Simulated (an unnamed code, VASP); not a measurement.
**Al9H: VASP beside the unnamed code**

The input INCAR:

```
SYSTEM = Al9H
ALGO = Normal ; DIPOL = 0.5 0.5 0.309
EDIFF = 1E-7 ; ENCUT = 520
GGA = PE ; IDIPOL = 3
ISIF = 2 ; ISMEAR = 0
LASPH = .True. ; LCHARG = .False.
LDIPOL = .True. ; LREAL = .False.
LWAVE = .False. ; NBANDS = 25
NELM = 80 ; PREC = Accurate
SIGMA = 0.1
```

KPOINTS

```
k-points
0
Gamma
  9 3 1
  0 0 0
```

Contents of POSCAR:

```
Al9H
1.0
    2.8543223330      0.0000000000      0.0000000000
   -1.4271611665      9.7033329366      0.0000000000
    0.0000000000      0.0000000000     21.7902708969
Al H
9 1
Direct
    0.5324485604      0.0648971207      0.1835681630
    0.6709687938      0.3419375876      0.2292758741
    0.2986728405      0.5973456810      0.2384174163
    0.9263768872      0.8527537744      0.2475589585
    0.0639738222      0.1277383808      0.2937147080
    0.1995905480      0.4042696935      0.3452583266
    0.8288544886      0.6597110299      0.3524478004
    0.4526361687      0.9111292155      0.3607640453
    0.5925232094      0.1814597089      0.4034034702
    1.3425232094      0.9314597089      0.4350689783
```

Input for the unnamed code:

```yaml
crystal:
  lattice:
    - [2.854322333, 0.0, 0.0]
    - [-1.4271611665, 9.7033329366, 0.0]
    - [0.0, 0.0, 21.7902708969]
  atoms:
    - { symbol: Al, position: [0.5324485604, 0.0648971207, 0.183568163] }
    - { symbol: Al, position: [0.6709687938, 0.3419375876, 0.2292758741] }
    - { symbol: Al, position: [0.2986728405, 0.597345681, 0.2384174163] }
    - { symbol: Al, position: [0.9263768872, 0.8527537744, 0.2475589585] }
    - { symbol: Al, position: [0.0639738222, 0.1277383808, 0.293714708] }
    - { symbol: Al, position: [0.199590548, 0.4042696935, 0.3452583266] }
    - { symbol: Al, position: [0.8288544886, 0.6597110299, 0.3524478004] }
    - { symbol: Al, position: [0.4526361687, 0.9111292155, 0.3607640453] }
    - { symbol: Al, position: [0.5925232094, 0.1814597089, 0.4034034702] }
    - { symbol: H, position: [1.3425232094, 0.9314597089, 0.4350689783] }
basis:
  ecutwfc: 420
kpoints:
  mp_grid: { grid: [9, 3, 1] }
hamiltonian:
  xc: pbe
scf:
  occupations: { method: gaussian, width: 0.1 }
output:
  forces: true
  eigenvalues: true
efield:
  axis: 3
  dipole_correction: true
  ramp_width: 0.04
```

Alike in both runs: task single point; functional PBE; k mesh 9 × 3 × 1; occupations gaussian, width 0.1 eV; no spin polarisation.

|  | VASP | unnamed code |
| --- | --- | --- |
| version | VASP 6.6.1 | unnamed code |
| potentials or method | VASP PAW PBE potentials, release 64 (Al, H) | scalar-relativistic, plane waves, PAW |
| plane-wave cutoff (eV) | 520 | 420 |
| valence electrons in the cell | 28 | 28 |

|  | VASP | unnamed code | unnamed code less VASP |
| --- | --- | --- | --- |
| gap on the k mesh at the Fermi level (eV) | none | none | - |
| rms of the force components (eV/Å) | 0.143 | 0.143 | -0.0004 |

Atom by atom the forces differ by 0.001 eV/Å (rms over components). A gap of «none» marks a metal or a gap that the smearing closes.

Run times:

- unnamed code: 9.1 s of wall time on 1 thread of an Intel Xeon 6975P-C (Granite Rapids), started by `dft run input.yaml --threads 1 --pin off --max-ram 3072MiB --backend cpu --events-out ev --progress --plain --runs-dir out`.

Each time is that of a single run on a shared host, so it is rough. A run may also have computed things that aren't shown. The unnamed code was a development build. These times show the scale of the cost.
